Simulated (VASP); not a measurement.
**ZnS: single point with PBE**

Crystal: ZnS.

```
Zn S
1.0
     0.00000    2.68500    2.68500
     2.68500    0.00000    2.68500
     2.68500    2.68500    0.00000
Zn S
1 1
Direct
  0.00000 0.00000 0.00000
  0.25000 0.25000 0.25000
```

| Quantity | Value |
| --- | --- |
| Program | VASP 6.6.1 |
| Task | single point |
| Functional | PBE |
| Potentials or basis | VASP PAW PBE potentials, release 64 (Zn, S) |
| Cutoff | 500 eV |
| k mesh | 10 × 10 × 10 |
| Occupations | gaussian, width 0.02 eV |
| Spin | no spin polarisation |
| Dipole correction | no |
| Further INCAR settings | ALGO = Normal; EDIFF = 1e-06; NBANDS = 16 |

```
Pressure               : 3.3 GPa
Band gap on the k mesh : 2.20 eV
```

Levels at points of the mesh, in eV from the valence-band top:
```tsv
k point	band 7	band 8	band 9	band 10	band 11	band 12
(0.00, 0.00, 0.00)	0.00	0.00	0.00	2.20	6.38	6.38
(0.50, 0.00, 0.00)	-5.42	-0.89	-0.89	3.35	6.92	6.92
(0.50, 0.50, 0.00)	-4.63	-2.29	-2.29	3.36	4.07	11.11
```

Wall time 24 s on 1 thread of Intel Xeon 8481C (shared host), peak memory 0.17 GiB.

Caveat: the cell stands under pressure.
